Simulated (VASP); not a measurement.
## Bi2Se3: single point with PBE

Crystal: Bi2Se3.

```xyz
5
Lattice="2.0729 1.1968 9.5326 -2.0729 1.1968 9.5326 0.0000 -2.3936 9.5326" Properties=species:S:1:pos:R:3 pbc="T T T"
Bi    0.0000    0.0000   11.4587
Bi    0.0000    0.0000   17.1391
Se    0.0000    0.0000    0.0000
Se    0.0000    0.0000    6.0332
Se    0.0000    0.0000   22.5646
```

```json
{"Program": "VASP 6.6.1", "Task": "single point", "Functional": "PBE", "Potentials or basis": "VASP PAW PBE potentials, release 64 (Bi_d, Se)", "Cutoff": "520 eV", "k mesh": "8 × 8 × 8", "Occupations": "gaussian, width 0.05 eV", "Spin": "no spin polarisation", "Dipole correction": "no", "Further INCAR settings": "ALGO = Normal; EDIFF = 1e-07; NBANDS = 32"}
```

```json
{"Pressure": "2.2 GPa", "Largest force": "0.012 eV/Å", "Band gap on the k mesh": "0.19 eV"}
```

Forces in eV/Å, atoms in the order of the input:
```
Bi   0.000  0.000 -0.009
Bi   0.000  0.000  0.009
Se   0.000  0.000  0.000
Se   0.000  0.000 -0.012
Se   0.000  0.000  0.012
```

Levels at points of the mesh, in eV from the valence-band top:
```csv
k point,band 20,band 21,band 22,band 23,band 24,band 25,band 26,band 27,band 28,band 29
"(0.00, 0.00, 0.00)",-1.86,-1.86,-1.23,-1.23,0.00,0.19,1.34,1.34,2.12,2.69
"(0.50, 0.00, 0.00)",-3.04,-3.01,-2.23,-1.25,-0.56,0.80,1.83,2.96,3.09,4.04
"(0.50, 0.50, 0.00)",-2.53,-1.93,-1.91,-1.70,-1.02,1.30,1.92,2.53,2.96,3.44
"(0.50, 0.50, 0.50)",-1.60,-1.56,-1.43,-1.43,-0.51,0.67,1.66,1.66,2.02,2.34
```

Run time: 24 min on 1 thread of AMD EPYC 7R43 64-Core Processor (Zen 3), on a shared host, peak memory 1 GiB.

Caveat: spin-orbit coupling is left out, which moves the levels of the heavy elements. A k mesh can miss the band edges.
